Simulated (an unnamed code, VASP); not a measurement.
## One calculation of Al3SiNO, two programs

INCAR

```
ALGO = Normal
EDIFF = 1E-7
EDIFFG = -0.04
ENCUT = 1340
GGA = PE
GGA_COMPAT = False
IBRION = 2
ISIF = 3
ISMEAR = 0
LASPH = True
LCHARG = False
LREAL = False
LWAVE = False
NELM = 120
NELMIN = 4
NSW = 90
PREC = Accurate
SIGMA = 0.1
```

The input KPOINTS:

```
k-points
0
Gamma
  4 6 4
```

Contents of POSCAR:

```
Al3SiNO
1.0
    5.4308005303      0.0000000000      0.0000000000
    0.0000000000      2.7416775962      0.0000000000
   -2.5278997325      0.0000000000      6.3736864304
Al Si N O
3 1 1 1
Direct
    0.6659769185      0.0000000000      0.9071010358
    0.3340230815      0.0000000000      0.0928989642
    0.5000000000      0.5000000000      0.5000000000
    0.0000000000      0.5000000000      0.5000000000
    0.5000000000      0.5000000000      0.0000000000
    0.0000000000      0.0000000000      0.0000000000
```

Input for the unnamed code:

```yaml
crystal:
  lattice:
    - [5.4308005303, 0.0, 0.0]
    - [0.0, 2.7416775962, 0.0]
    - [-2.5278997325, 0.0, 6.3736864304]
  atoms:
    - { symbol: Al, position: [0.6659769185, 0.0, 0.9071010358] }
    - { symbol: Al, position: [0.3340230815, 0.0, 0.0928989642] }
    - { symbol: Al, position: [0.5, 0.5, 0.5] }
    - { symbol: Si, position: [0.0, 0.5, 0.5] }
    - { symbol: "N", position: [0.5, 0.5, 0.0] }
    - { symbol: O, position: [0.0, 0.0, 0.0] }
basis:
  ecutwfc: 420
kpoints:
  mp_grid: { grid: [4, 6, 4] }
hamiltonian:
  xc: pbe
scf:
  occupations: { method: gaussian, width: 0.1 }
  lower_state_search: "off"
output:
  forces: true
  stress: true
  eigenvalues: true
relax:
  adjacent_minimum: "off"
  f_tol: 0.04
  max_steps: 70
  cell: { stress_tol: 0.4 }
```

Change from the starting cell: species swapped into the DyGaFeCo3 type (P2/m, No. 10).

Alike in both runs: task relaxation of cell and atoms; functional PBE; k mesh 4 × 6 × 4; occupations gaussian, width 0.1 eV; no spin polarisation.

```csv
,VASP,unnamed code
version,VASP 6.6.1,unnamed code
potentials or method,"VASP PAW PBE potentials, release 64 (Al, Si, N_h, O_h)","scalar-relativistic, plane waves, PAW"
plane-wave cutoff (eV),1340,420
valence electrons in the cell,24,24
```

|  | VASP | unnamed code | unnamed code less VASP |
| --- | --- | --- | --- |
| gap on the k mesh at the Fermi level, each at its own relaxed structure (eV) | none | none | - |
| relaxed volume (Å³/atom) | 14.64 | 14.83 | +0.196 |
| relaxed length of the cell vector where the two differ most in proportion (Å) | 7.748 | 9.965 | +2.2176 |

A gap of «none» marks a metal or a gap that the smearing closes.

The k mesh is coarse, so the values compare programs but aren't converged.

Run times:

- unnamed code: 122 s of wall time on 1 thread of an Arm Neoverse V2, started by `dft run input.yaml --threads 1 --pin off --max-ram 2560MiB --backend cpu --events-out ev --progress --plain --runs-dir out`.

Each run was timed once on a shared host, so it is rough. The unnamed code's time covers its whole relaxation, of 29 steps. The unnamed code was a development build. These times show the scale of the cost.
